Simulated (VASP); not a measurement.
# Ta12N19 (a cell with a defect) in VASP: notebook

Ta12N19 (a cell with a defect) is run at these levels: PBEsol, LDA; tasks: single point.

All numbers are computed with VASP 6.6.1; they aren't measurements. Logs are shortened: lines on timing, memory, paths and dates and some standing lists are left out, and cuts for length are marked.

**1. The cell of the first run**

The cell holds a defect, 31 atoms: a = 5.462 Å, b = 10.924 Å, c = 10.235 Å, α = 90.00°, β = 90.00°, γ = 138.42°.

**2. Single point, PBEsol**

Input file INCAR:

```
PREC = Accurate
ENCUT = 520
EDIFF = 1E-6
ISMEAR = 0
SIGMA = 0.01
LREAL = Auto
LASPH = True
NELM = 120
ALGO = Normal
ISIF = 2
LWAVE = False
LCHARG = False
GGA = PS
NBANDS = 134
NELECT = 224.0
GGA_COMPAT = False
```

Input file KPOINTS:

```
Automatic mesh
0
Gamma
  1 1 1
  0.25 0.25 0.25
```

Input file POSCAR:

```
Ta12N19
1.0
    1.9387053243     -5.1062032507      0.0000000000
    3.8774106485     10.2124065013      0.0000000000
    0.0000000000      0.0000000000     10.2351147877
Ta N
12 19
Direct
    0.2033423859      0.3912986354      0.2273053937
    0.8643967856      0.0744292322      0.4364299195
    0.1179373806      0.4190721394      0.5873782531
    0.1360309578      0.4255765508      0.9356266833
    0.7958770727      0.0889733953      0.7547124203
    0.8625737510      0.0578256172      0.0584766549
    0.2022124618      0.9028548089      0.2464361824
    0.8257729575      0.5897977628      0.4504092306
    0.1376940641      0.9450613734      0.5590135889
    0.1323052733      0.9269549847      0.9379089402
    0.8347223544      0.6030068199      0.7569475585
    0.8865171027      0.5721565369      0.0620647265
    0.6841844616      0.1520517175      0.5807500492
    0.2515642644      0.3631767459      0.4266304122
    0.6935457212      0.1509663763      0.9270470029
    0.2467119188      0.3814160588      0.7530658485
    0.3175676174      0.3427711336      0.0680417396
    0.0431586453      0.4691586131      0.1269430318
    0.9392179558      0.0101298290      0.8782894684
    0.7699045714      0.1128034613      0.2441133901
    0.9792057829      0.0424666937      0.6162547001
    0.0629921721      0.9892338060      0.3794091634
    0.6916077650      0.6619530128      0.5768079844
    0.3134021769      0.8507977161      0.4265626291
    0.7011483299      0.6465833736      0.9261761846
    0.2372394650      0.8760724540      0.7501017091
    0.3113232347      0.8437464303      0.0726026210
    0.0482710114      0.9722478882      0.1176297342
    0.9898474767      0.5329196870      0.8797381577
    0.7676278707      0.6173157054      0.2477119945
    0.9358644753      0.5166057291      0.5903284450
```

Potentials or basis: VASP PAW PBE potentials, release 64 (Ta_pv, N).

Run with:

```console
cat potpaw_PBE.64/Ta_pv/POTCAR potpaw_PBE.64/N/POTCAR > POTCAR
mpirun -np 1 vasp_std > vasp.out
```

OUTCAR:

```text
PREC = Accurate
   ENCUT = 520
   EDIFF = 1E-6
   ISMEAR = 0
   LREAL = Auto
   LASPH = True
   NELM = 120
   ISIF = 2
   GGA = PS
   NELECT = 224.0

 ion  position               nearest neighbor table
   1  0.203  0.391  0.227-  18 1.91  17 1.96  20 2.03  30 2.06  14 2.11   4 3.06   6 3.09  12 3.11
                             2 3.23   8 3.23
   2  0.864  0.074  0.436-  22 1.97  24 2.01  21 2.06  14 2.11  20 2.15  13 2.26   9 2.99   7 3.20
                             1 3.23   3 3.27   5 3.30   9 3.31
   3  0.118  0.419  0.587-  31 1.93  13 1.95  16 1.99  14 2.07  23 2.11   5 3.09   8 3.10  11 3.26
                             2 3.27   8 3.53   4 3.56
   4  0.136  0.426  0.936-  29 1.93  15 2.00  25 2.05  16 2.13  18 2.16  17 2.23  12 3.06   1 3.06
                             5 3.19  11 3.26   6 3.31  12 3.35   3 3.56
   5  0.796  0.089  0.755-  19 1.99  21 2.01  26 2.03  15 2.11  16 2.12  13 2.16   3 3.09   6 3.18
                             4 3.19  10 3.19   2 3.30   9 3.31
   6  0.863  0.058  0.058-  28 1.92  27 2.01  19 2.04  17 2.07  20 2.16  15 2.26  10 2.98   1 3.09
                             5 3.18   7 3.23  10 3.31   4 3.31
   7  0.202  0.903  0.246-  28 1.99  20 2.06  30 2.07  22 2.10  27 2.12  24 2.15   8 3.12   2 3.20
                            12 3.20  10 3.22   6 3.23   9 3.29
   8  0.826  0.590  0.450-  23 1.92  31 1.94  24 1.98  14 2.10  30 2.15   9 3.05   3 3.10   7 3.12
                            11 3.14   1 3.23   3 3.53
   9  0.138  0.945  0.559-  21 1.90  13 1.99  22 2.02  23 2.06  24 2.30  26 2.30   2 2.99   8 3.05
                             7 3.29   2 3.31   5 3.31  11 3.40
  10  0.132  0.927  0.938-  19 1.93  25 2.04  15 2.04  28 2.04  26 2.19  27 2.24   6 2.98  11 3.16
                             5 3.19   7 3.22  12 3.26   6 3.31
  11  0.835  0.603  0.757-  29 1.96  26 1.98  25 2.07  16 2.13  31 2.21  23 2.28   8 3.14  10 3.16
                            12 3.18   4 3.26   3 3.26   9 3.40
  12  0.887  0.572  0.062-  18 1.97  27 1.97  17 2.07  29 2.08  30 2.18  25 2.20   4 3.06   1 3.11
                            11 3.18   7 3.20  10 3.26   4 3.35
  13  0.684  0.152  0.581-   3 1.95   9 1.99   5 2.16   2 2.26
[... 4 lines left out ...]
  18  0.043  0.469  0.127-   1 1.91  12 1.97   4 2.16
  19  0.939  0.010  0.878-  10 1.93   5 1.99   6 2.04
  20  0.770  0.113  0.244-   1 2.03   7 2.06   2 2.15   6 2.16
  21  0.979  0.042  0.616-   9 1.90   5 2.01   2 2.06
  22  0.063  0.989  0.379-   2 1.97   9 2.02   7 2.10
  23  0.692  0.662  0.577-   8 1.92   9 2.06   3 2.11  11 2.28
  24  0.313  0.851  0.427-   8 1.98   2 2.01   7 2.15   9 2.30
  25  0.701  0.647  0.926-  10 2.04   4 2.05  11 2.07  12 2.20
  26  0.237  0.876  0.750-  11 1.98   5 2.03  10 2.19   9 2.30
  27  0.311  0.844  0.073-  12 1.97   6 2.01   7 2.12  10 2.24
  28  0.048  0.972  0.118-   6 1.92   7 1.99  10 2.04
  29  0.990  0.533  0.880-   4 1.93  11 1.96  12 2.08
  30  0.768  0.617  0.248-   1 2.06   7 2.07   8 2.15  12 2.18
  31  0.936  0.517  0.590-   3 1.93   8 1.94  11 2.21

  LATTYP: Found a simple monoclinic cell.
 ALAT       =     5.4618577400
 B/A-ratio  =     1.8739255533
 C/A-ratio  =     1.4170164757
 COS(beta)  =    -0.3500539071

[... 189 lines left out ...]
  Fermi-wavevector in a.u.,A,eV,Ry     =   1.343497  2.538841 24.558293  1.804984
  Thomas-Fermi vector in A             =   2.471566
   LORBIT       =      0    0 simple, 1 ext, 2 COOP (PROOUT), +10 PAW based schemes
   GGA     = PS    functional components
   LHFCALC =     F    Hartree Fock is set to
   AEXX    =    0.0000 exact exchange contribution
   IVDW    =     0    specifies the selected vdW correction
   LEPSILON=     F    determine dielectric tensor
   LRPA    =     F    only Hartree local field effects (RPA)
 non-spin polarized calculation
 Gauss-broadening in eV      SIGMA  =   0.01
  energy-cutoff  :      520.00
  volume of cell :      405.29
 maximum number of plane-waves:     10916
 NGX is ok and might be reduce to    42

 number of electron     224.0000000 magnetization

 Free energy of the ion-electron system (eV)
  ---------------------------------------------------
  ext. energy  EPLUGINS =         0.00000000
  ---------------------------------------------------
  free energy    TOTEN  =      -362.60124456 eV

  energy without entropy =     -362.60124456  energy(sigma->0) =     -362.60124456

 E-fermi :   3.3782     XC(G=0): -11.1800

 val. band max:        3.2960028018   @ k =   0.2500   0.2500   0.2500
 cond. band min:       5.2435662909   @ k =  -0.2500  -0.2500   0.2500
 fundamental gap:      1.9475634891
 Fermi energy:         3.3781691815

 k-point     1 :       0.2500    0.2500    0.2500
  band No.  band energies     occupation
      1     -31.3005      2.00000
      2     -31.2315      2.00000
      3     -31.1876      2.00000
      4     -31.1764      2.00000
      5     -31.1490      2.00000
      6     -31.1138      2.00000
[... 116 lines left out ...]
    123       6.6963      0.00000
    124       6.7596      0.00000

 k-point     2 :      -0.2500   -0.2500    0.2500
  band No.  band energies     occupation
      1     -31.2994      2.00000
      2     -31.2323      2.00000
      3     -31.1874      2.00000
      4     -31.1830      2.00000
      5     -31.1457      2.00000
      6     -31.1190      2.00000
[... 116 lines left out ...]
    123       6.7100      0.00000
    124       6.7552      0.00000
 [bands above 124 left out]

------------------------ aborting loop because EDIFF is reached ----------------------------------------

  FORCE on cell =-STRESS in cart. coord.  units (eV):
  Direction    XX          YY          ZZ          XY          YZ          ZX
  --------------------------------------------------------------------------------------
  -------------------------------------------------------------------------------------
  Total      -15.3391883    -14.1790473    -17.5784384      0.3903052     -0.9472451     -0.7202230
  in kB      -60.6387654    -56.0525045    -69.4909523      1.5429517     -3.7446425     -2.8471802
  external PRESSURE =     -62.0607407 kB  Pullay stress =       0.0000000 kB

 VOLUME and BASIS-vectors are now :
 -----------------------------------------------------------------------------
  energy-cutoff  :      520.00
  volume of cell :      405.29
      direct lattice vectors                 reciprocal lattice vectors
     1.938705324 -5.106203251  0.000000000     0.257904073 -0.097920113  0.000000000
     3.877410649 10.212406501  0.000000000     0.128952037  0.048960057  0.000000000
     0.000000000  0.000000000 10.235114788     0.000000000  0.000000000  0.097702861

 POSITION                                       TOTAL-FORCE (eV/Angst)
 -----------------------------------------------------------------------------------
      1.91145      2.95779      2.32650        -0.004754     -0.041559      0.055621
      1.96440     -3.65368      4.46691         0.002953     -0.033833     -0.001393
      1.85356      3.67752      6.01188         0.026957     -0.074648     -0.005769
      1.91386      3.65156      9.57625        -0.047897     -0.008015      0.008672
      1.88796     -3.15528      7.72457        -0.022032     -0.003725      0.018130
      1.89649     -3.81394      0.59852         0.010995      0.076909      0.013029
[... 23 lines left out ...]
      3.88179      2.38461      2.53536         0.012132     -0.040492      0.002752
      3.81746      0.49707      6.04208        -0.011826      0.023856      0.065569
 -----------------------------------------------------------------------------------
    total drift:                                0.002051     -0.002358      0.001324

  FREE ENERGIE OF THE ION-ELECTRON SYSTEM (eV)
  ---------------------------------------------------
  free  energy   TOTEN  =      -362.6012445617 eV

  energy  without entropy=     -362.6012445617  energy(sigma->0) =     -362.60124456
```

Wall time 5.5 min (1 thread of Intel Xeon (Emerald Rapids), shared host); peak memory 0.62 GiB.

What came out:

| Quantity | Value |
| --- | --- |
| Free energy | -362.6012 eV |
| Largest force | 0.122 eV/Å |

Forces on the atoms (eV/Å):
```
Ta  -0.005 -0.042  0.056
Ta   0.003 -0.034 -0.001
Ta   0.027 -0.075 -0.006
Ta  -0.048 -0.008  0.009
Ta  -0.022 -0.004  0.018
Ta   0.011  0.077  0.013
Ta  -0.016 -0.008  0.027
Ta  -0.023  0.002 -0.119
Ta  -0.051 -0.016 -0.025
Ta   0.039 -0.070 -0.020
Ta   0.001  0.044  0.014
Ta   0.018 -0.053  0.011
N   -0.030  0.008 -0.001
N   -0.042  0.060 -0.046
N    0.044  0.029  0.029
N    0.022  0.045  0.028
N    0.002 -0.058 -0.028
N    0.057  0.086  0.013
N   -0.002  0.031 -0.034
N   -0.021 -0.006 -0.010
N    0.013  0.024  0.095
N    0.031 -0.032 -0.082
N    0.012  0.047  0.049
N    0.055 -0.017 -0.012
N   -0.015 -0.001 -0.021
N    0.025  0.011 -0.005
N   -0.044 -0.004 -0.019
N   -0.017 -0.039  0.014
N   -0.023  0.017 -0.014
N    0.012 -0.040  0.003
N   -0.012  0.024  0.066
```

Caveat: the k points lie up to 0.61 Å⁻¹ apart; the cell carries a net charge on a neutralising background, which shifts energy and pressure; the cell is charged against a uniform background, so pressure and absolute levels hang on convention; the PAW data sets were made with another functional, which shifts forces and pressure a little; spin-orbit coupling is left out, which moves the levels of the heavy elements.

**3. Single point, LDA**

Input file INCAR:

```
SYSTEM = Ta12N19
PREC = Accurate ; ENCUT = 520
EDIFF = 1E-6 ; ISMEAR = -1
SIGMA = 0.01 ; LREAL = Auto
LASPH = .TRUE. ; NELM = 120
ALGO = Normal ; ISIF = 2
LWAVE = .FALSE. ; LCHARG = .TRUE.
GGA = CA ; LELF = .TRUE.
LVHAR = .TRUE. ; NELECT = 228.0
NBANDS = 134 ; GGA_COMPAT = .FALSE.
```

KPOINTS is that of step 2.

Input file POSCAR:

```
Ta12N19
1.0
    1.9387053243     -5.1062032507      0.0000000000
    3.8774106485     10.2124065013      0.0000000000
    0.0000000000      0.0000000000     10.2351147877
Ta N
12 19
Direct
    0.2025693654      0.3931849283      0.2403206472
    0.8649297657      0.0677566129      0.4361486242
    0.1301877816      0.4324497241      0.5771107570
    0.1385987218      0.4355238016      0.9545722277
    0.8014430187      0.1022863072      0.7477714354
    0.8622922873      0.0611391935      0.0564764251
    0.1903249456      0.8954323691      0.2486806407
    0.8396924357      0.5723266172      0.4492812757
    0.1375223036      0.9382419540      0.5611131265
    0.1386807303      0.9367030623      0.9360108162
    0.8042054276      0.6004360499      0.7583405994
    0.8758257539      0.5682164170      0.0513896315
    0.6884408106      0.1565980752      0.5681213150
    0.2859598483      0.3504931791      0.4277208149
    0.6984540877      0.1557708137      0.9294933855
    0.2299653060      0.3830668242      0.7519146646
    0.3124693347      0.3396933427      0.0765366471
    0.0387080458      0.4756637090      0.1384635381
    0.9623336319      0.0281857803      0.8757464910
    0.7612114888      0.1123050893      0.2487082670
    0.9648639775      0.0330155399      0.6187726472
    0.0448834749      0.9754957319      0.3784622462
    0.6964503365      0.6576716059      0.5678756236
    0.3116592394      0.8447615935      0.4275236909
    0.6876489123      0.6571507767      0.9322093711
    0.2278496409      0.8822839668      0.7491315127
    0.3061107406      0.8431629077      0.0714595893
    0.0377002793      0.9700375694      0.1191979766
    0.9510600872      0.5185961186      0.8741539888
    0.7679660038      0.6158273459      0.2545838967
    0.9720353009      0.5356881385      0.6174474549
```

Potentials or basis: VASP PAW LDA potentials, release 64 (Ta_pv, N).

Run with:

```console
cat potpaw_LDA.64/Ta_pv/POTCAR potpaw_LDA.64/N/POTCAR > POTCAR
mpirun -np 1 vasp_std > vasp.out
```

OUTCAR:

```text
SYSTEM = Ta12N19
   PREC = Accurate
   ENCUT = 520
   EDIFF = 1E-6
   ISMEAR = -1
   LREAL = Auto
   LASPH = .TRUE.
   NELM = 120
   ISIF = 2
   GGA = CA
   NELECT = 228.0

 ion  position               nearest neighbor table
   1  0.203  0.393  0.240-  18 1.98  17 2.01  20 2.04  30 2.06  14 2.10   4 3.02   6 3.17   2 3.20
                             8 3.21  12 3.22   3 3.53
   2  0.865  0.068  0.436-  22 1.95  24 2.02  14 2.05  21 2.06  20 2.16  13 2.26   9 3.00   1 3.20
                             7 3.23   5 3.26   9 3.32   3 3.38
   3  0.130  0.432  0.577-  31 1.91  13 2.01  16 2.06  23 2.06  14 2.24   5 3.10   8 3.19   8 3.19
                            11 3.20   2 3.38   1 3.53
[... 533 lines left out ...]
  external PRESSURE =       0.3713947 kB  Pullay stress =       0.0000000 kB

 VOLUME and BASIS-vectors are now :
 -----------------------------------------------------------------------------
  energy-cutoff  :      520.00
  volume of cell :      405.29
      direct lattice vectors                 reciprocal lattice vectors
     1.938705324 -5.106203251  0.000000000     0.257904073 -0.097920113  0.000000000
     3.877410649 10.212406501  0.000000000     0.128952037  0.048960057  0.000000000
     0.000000000  0.000000000 10.235114788     0.000000000  0.000000000  0.097702861

 POSITION                                       TOTAL-FORCE (eV/Angst)
 -----------------------------------------------------------------------------------
      1.91726      2.98100      2.45971        -0.063954     -0.018968     -0.305137
      1.93956     -3.72455      4.46403        -0.078791     -0.014779     -0.113382
      1.92918      3.75159      5.90679         0.133247     -0.379821      0.058709
      1.95741      3.74003      9.77016        -0.085946      0.094441     -0.107648
      1.95037     -3.04774      7.65353        -0.147444     -0.021884     -0.024865
      1.90879     -3.77866      0.57804        -0.100684      0.180555     -0.036808
[... 23 lines left out ...]
      3.87668      2.36769      2.60570        -0.092415     -0.064678      0.004625
      3.96157      0.50726      6.31965        -0.073243      0.066734     -0.141889
 -----------------------------------------------------------------------------------
    total drift:                               -0.006265      0.002787      0.003486

  FREE ENERGIE OF THE ION-ELECTRON SYSTEM (eV)
  ---------------------------------------------------
  free  energy   TOTEN  =      -355.2885606645 eV

  energy  without entropy=     -355.2885606604  energy(sigma->0) =     -355.28856066
```

Wall time 7.1 min (1 thread of Intel Xeon 8481C, shared host); peak memory 0.47 GiB.

Results:

| Property | Result |
| --- | --- |
| Free energy | -355.2886 eV |
| Largest force | 0.407 eV/Å |

Forces on the atoms (eV/Å):
```
Ta  -0.064 -0.019 -0.305
Ta  -0.079 -0.015 -0.113
Ta   0.133 -0.380  0.059
Ta  -0.086  0.094 -0.108
Ta  -0.147 -0.022 -0.025
Ta  -0.101  0.181 -0.037
Ta  -0.022  0.002 -0.103
Ta   0.169  0.221  0.089
Ta  -0.073  0.144  0.068
Ta  -0.058 -0.042  0.058
Ta  -0.017  0.098  0.037
Ta  -0.021  0.094  0.157
N    0.003 -0.131  0.096
N    0.030  0.194  0.012
N    0.075 -0.018 -0.049
N    0.019  0.182 -0.018
N    0.116  0.024  0.031
N    0.022 -0.262  0.070
N   -0.021  0.063  0.051
N    0.072 -0.020 -0.006
N    0.060  0.034  0.043
N    0.030 -0.020  0.015
N   -0.060 -0.109  0.131
N    0.030  0.072 -0.017
N    0.024 -0.107  0.034
N    0.103 -0.104  0.029
N   -0.006 -0.027 -0.041
N    0.037 -0.126 -0.095
N   -0.004 -0.003  0.072
N   -0.092 -0.065  0.005
N   -0.073  0.067 -0.142
```

Levels at points of the mesh, in eV from the Fermi level:
```csv
k point,band 110,band 111,band 112,band 113,band 114,band 115,band 116,band 117,band 118,band 119
"(0.25, 0.25, 0.25)",-2.52,-2.31,-2.21,-0.69,-0.24,0.21,0.31,0.48,0.54,0.67
```

Caveat: the k points lie up to 0.61 Å⁻¹ apart; the cell carries a net charge on a neutralising background, which shifts energy and pressure; the cell is charged against a uniform background, so pressure and absolute levels hang on convention; spin-orbit coupling is left out, which moves the levels of the heavy elements.
